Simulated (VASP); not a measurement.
A run of VASP 6.6.1 is set up as follows.

Contents of INCAR:

```
ALGO     = Normal         # electronic algorithm
EDIFF    = 1E-6           # SCF threshold, eV
ENCUT    = 500            # plane-wave cutoff, eV
GGA      = PE             # functional
GGA_COMPAT= F            
ISIF     = 2              # what is computed and relaxed
ISMEAR   = 1              # smearing method
LASPH    = T              # aspherical terms in the spheres
LCHARG   = F              # write CHGCAR
LMAXMIX  = 6              # l up to which the mixer works
LREAL    = F              # projectors in reciprocal space
LWAVE    = F              # write WAVECAR
NBANDS   = 18             # bands
NELM     = 200            # most SCF steps
PREC     = Accurate       # precision mode
SIGMA    = 0.2            # smearing width, eV
```

The input KPOINTS:

```
k-points
0
Gamma
  10 10 6
```

Contents of POSCAR:

```
La
1.0
    3.5935648928      0.0000000000      0.0000000000
   -1.7967824464      3.1121184833      0.0000000000
    0.0000000000      0.0000000000      5.8167837065
La
2
Direct
    0.3333333333      0.6666666667      0.2500000000
    0.6666666667      0.3333333333      0.7500000000
```

Potentials or basis: VASP PAW PBE potentials, release 64 (La).

Run with:

```console
$ cat potpaw_PBE.64/La/POTCAR > POTCAR
$ mpirun -np 1 vasp_std > vasp.out
```

Q: What does it give for the pressure?

A: 4.4 GPa.

Q: Estimate the band gap on the k mesh.

A: Zero (bands 11 and 12 overlap by 1.70 eV).

Stress tensor (GPa, compression positive):
```
4.21 0.00 0.00
0.00 4.21 0.00
0.00 0.00 4.82
```

Caveat: the cell stands under pressure; spin-orbit coupling is left out, which moves the levels of the heavy elements.

Time and hardware: the PBE single point behind this (2 atoms in its input) took 87 s of wall time on one MPI rank of Intel Xeon 8481C. The host was shared with other jobs, which can slow a run.
